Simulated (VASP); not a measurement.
Write the native input for VASP 6.6.1 that does the following.

* Task: single point
* Functional: PBEsol
* Potentials or basis: VASP PAW PBE potentials, release 64 (Co, Si)
* Cutoff: 600 eV
* k mesh: 11 × 11 × 11
* Occupations: fermi-dirac, width 0.1 eV
* Spin: no spin polarisation
* Dipole correction: no
* Further INCAR settings: ALGO = Normal; EDIFF = 1e-06; NBANDS = 16

The structure of CoSi2 (fluorite type) lies in POSCAR:

```
CoSi2
1.0
    0.0000000000      2.3807246879      2.3807246879
    2.3807246879      0.0000000000      2.3807246879
    2.3807246879      2.3807246879      0.0000000000
Co Si
1 2
Direct
    0.0000000000      0.0000000000      0.0000000000
    0.2500000000      0.2500000000      0.2500000000
    0.7500000000      0.7500000000      0.7500000000
```

The input as run:

INCAR

```
SYSTEM = CoSi2
PREC     = Accurate       ! precision mode
ENCUT    = 600            ! plane-wave cutoff, eV
EDIFF    = 1E-6           ! SCF threshold, eV
ISMEAR   = -1             ! smearing method
SIGMA    = 0.1            ! smearing width, eV
LREAL    = .FALSE.        ! projectors in reciprocal space
LASPH    = .TRUE.         ! aspherical terms in the spheres
NELM     = 120            ! most SCF steps
ALGO     = Normal         ! electronic algorithm
ISIF     = 2              ! what is computed and relaxed
LWAVE    = .FALSE.        ! write WAVECAR
LCHARG   = .FALSE.        ! write CHGCAR
GGA      = PS             ! functional
NBANDS   = 16             ! bands
GGA_COMPAT= .FALSE.
```

KPOINTS

```
Automatic mesh
0
G
  11 11 11
  0 0 0
```

Potentials or basis: VASP PAW PBE potentials, release 64 (Co, Si).

Command:

```console
$ cat potpaw_PBE.64/Co/POTCAR potpaw_PBE.64/Si/POTCAR > POTCAR
$ mpirun -np 1 vasp_std > vasp.out
```

Results of the run:

```
Pressure               : 130.9 GPa
Band gap on the k mesh : zero (an odd number of electrons rules out a gap without spin polarisation)
```

Caveat: the cell stands under pressure; the PAW data sets were made with another functional, which shifts forces and pressure a little; the run has no spin polarisation.

Wall time 43 s on 1 thread of Intel Xeon 8259CL (shared host), peak memory 0.17 GiB.
